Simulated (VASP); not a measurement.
# Rb3W: single point with PBE

Crystal: Rb3W.

```xyz
4
Lattice="5.7350 0.0000 0.0000 0.0000 5.7350 0.0000 0.0000 0.0000 5.7350" Properties=species:S:1:pos:R:3 pbc="T T T"
Rb    0.0000    2.8675    2.8675
Rb    2.8675    0.0000    2.8675
Rb    2.8675    2.8675    0.0000
W     0.0000    0.0000    0.0000
```

- Program: VASP 6.6.1
- Task: single point
- Functional: PBE
- Potentials or basis: VASP PAW PBE potentials, release 64 (Rb_sv, W_sv)
- Cutoff: 520 eV
- k mesh: 8 × 8 × 8
- Occupations: gaussian, width 0.1 eV
- Spin: no spin polarisation

```yaml
Pressure: 0.0 GPa
Band_gap_on_the_k_mesh: zero (an odd number of electrons rules out a gap without spin polarisation)
```

Levels at points of the mesh, in eV from the Fermi level:
```tsv
k point	band 18	band 19	band 20	band 21	band 22	band 23
(0.00, 0.00, 0.00)	-0.51	-0.51	-0.13	-0.11	-0.11	-0.11
(0.50, 0.00, 0.00)	-0.86	-0.23	-0.02	0.07	0.07	0.17
(0.50, 0.50, 0.00)	-0.37	0.01	0.07	0.07	0.16	0.16
(0.50, 0.50, 0.50)	-0.47	-0.47	-0.47	0.26	0.26	1.41
```

Wall time 4.4 min on 1 thread of Intel(R) Xeon(R) Platinum 8488C (Sapphire Rapids) (shared host), peak memory 0.41 GiB.

Caveat: spin-orbit coupling is left out, which moves the levels of the heavy elements.
